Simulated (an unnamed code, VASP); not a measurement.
Two plane-wave programs on Na2Ru

File INCAR:

```
SYSTEM = Na2Ru
ALGO     = Normal         ! electronic algorithm
EDIFF    = 1E-7           ! SCF threshold, eV
EDIFFG   = -0.04          ! ionic threshold
ENCUT    = 1130           ! plane-wave cutoff, eV
GGA      = PE             ! functional
GGA_COMPAT= .FALSE.      
IBRION   = 2              ! ionic algorithm
ISIF     = 3              ! what is computed and relaxed
ISMEAR   = 0              ! smearing method
LASPH    = .TRUE.         ! aspherical terms in the spheres
LCHARG   = .FALSE.        ! write CHGCAR
LREAL    = .FALSE.        ! projectors in reciprocal space
LWAVE    = .FALSE.        ! write WAVECAR
NELM     = 120            ! most SCF steps
NELMIN   = 4            
NSW      = 90             ! ionic steps
PREC     = Accurate       ! precision mode
SIGMA    = 0.1            ! smearing width, eV
```

Contents of KPOINTS:

```
k-points
0
G
  4 4 4
  0 0 0
```

The input POSCAR:

```
Na2Ru
1.0
    4.0404059952      0.0000000000      0.0000000000
    0.0000000000      4.0404059952      0.0000000000
    0.0000000000      0.0000000000      6.1648579451
Na Ru
4 2
Direct
    0.0000000000      0.0000000000      0.0000000000
    0.5000000000      0.5000000000      0.0000000000
    0.0000000000      0.5000000000      0.2700000000
    0.5000000000      0.0000000000      0.7300000000
    0.0000000000      0.5000000000      0.7000000000
    0.5000000000      0.0000000000      0.3000000000
```

Input for the unnamed code:

```yaml
crystal:
  lattice:
    - [4.0404059952, 0.0, 0.0]
    - [0.0, 4.0404059952, 0.0]
    - [0.0, 0.0, 6.1648579451]
  atoms:
    - { symbol: Na, position: [0.0, 0.0, 0.0] }
    - { symbol: Na, position: [0.5, 0.5, 0.0] }
    - { symbol: Na, position: [0.0, 0.5, 0.27] }
    - { symbol: Na, position: [0.5, 0.0, 0.73] }
    - { symbol: Ru, position: [0.0, 0.5, 0.7] }
    - { symbol: Ru, position: [0.5, 0.0, 0.3] }
basis:
  ecutwfc: 420
kpoints:
  mp_grid: { grid: [4, 4, 4] }
hamiltonian:
  xc: pbe
scf:
  occupations: { method: gaussian, width: 0.1 }
  lower_state_search: "off"
output:
  forces: true
  stress: true
  eigenvalues: true
relax:
  adjacent_minimum: "off"
  f_tol: 0.04
  max_steps: 70
  cell: { stress_tol: 0.4 }
```

Alike in both runs: task relaxation of cell and atoms; functional PBE; k mesh 4 × 4 × 4; occupations gaussian, width 0.1 eV; no spin polarisation.

|  | VASP | unnamed code |
| --- | --- | --- |
| version | VASP 6.6.1 | unnamed code |
| potentials or method | VASP PAW PBE potentials, release 64 (Na_sv, Ru_sv) | scalar-relativistic, plane waves, PAW |
| plane-wave cutoff (eV) | 1130 | 420 |
| valence electrons in the cell | 68 | 68 |

The unnamed code gave:

- gap on the k mesh at the Fermi level, each at its own relaxed structure (eV): none
- relaxed volume (Å³/atom): 24.12
- relaxed length of the cell vector where the two differ most in proportion (Å): 11.864

Question: Which values does VASP return?

Answer: gap on the k mesh at the Fermi level, each at its own relaxed structure (eV): none; relaxed volume (Å³/atom): 19.66; relaxed length of the cell vector where the two differ most in proportion (Å): 9.252.

A gap of «none» marks a metal or a gap that the smearing closes. One of these differences is far larger than is usual between the two programs; its cause wasn't traced.

The k mesh is coarse, so the values compare programs but aren't converged. Noted on VASP's run: the volume moved by over 15 %.

Cost of the runs:

- unnamed code: 146 s of wall time on 1 thread of an Intel Xeon 6975P-C (Granite Rapids), started by `dft run input.yaml --threads 1 --pin off --max-ram 2560MiB --backend cpu --events-out ev --progress --plain --runs-dir out`.

Each time is that of a single run on a shared host, so it is rough. The unnamed code's time covers its whole relaxation, of 30 steps. The unnamed code was a development build. These times show the scale of the cost.
